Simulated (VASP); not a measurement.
Write the native input for VASP 6.6.1 that does the following.

```yaml
Task: single point
Functional: LDA
Potentials_or_basis: VASP PAW LDA potentials, release 64 (Ru_pv, Al)
Cutoff: 500 eV
k_mesh: 6 × 6 × 6
Occupations: gaussian, width 0.1 eV
Spin: no spin polarisation
Dipole_correction: no
Further_INCAR_settings: ALGO = Normal; EDIFF = 1e-06; NBANDS = 16
```

The structure of AlRu lies in POSCAR:

```
AlRu
1.0
    2.9700000000      0.0000000000      0.0000000000
    0.0000000000      2.9700000000      0.0000000000
    0.0000000000      0.0000000000      2.9700000000
Ru Al
1 1
Direct
    0.0000000000      0.0000000000      0.0000000000
    0.5000000000      0.5000000000      0.5000000000
```

One way to write it, as run:

INCAR

```
ALGO = Normal ; EDIFF = 1E-6
ENCUT = 500 ; GGA_COMPAT = F
ISIF = 2 ; ISMEAR = 0
LASPH = T ; LCHARG = F
LREAL = F ; LWAVE = F
NBANDS = 16 ; NELM = 120
PREC = Accurate ; SIGMA = 0.1
```

KPOINTS

```
k-points
0
Gamma
  6 6 6
```

Potentials or basis: VASP PAW LDA potentials, release 64 (Ru_pv, Al).

Run with:

```console
$ cat potpaw_LDA.64/Ru_pv/POTCAR potpaw_LDA.64/Al/POTCAR > POTCAR
$ mpirun -np 1 vasp_std > vasp.out
```

Results of the run:

```json
{
  "Pressure": "-3.2 GPa",
  "Band gap on the k mesh": "zero (an odd number of electrons rules out a gap without spin polarisation)"
}
```

Caveat: the cell stands under tension.

Wall time 3.2 s on 1 thread of Intel Xeon 8481C (shared host), peak memory 0.13 GiB.
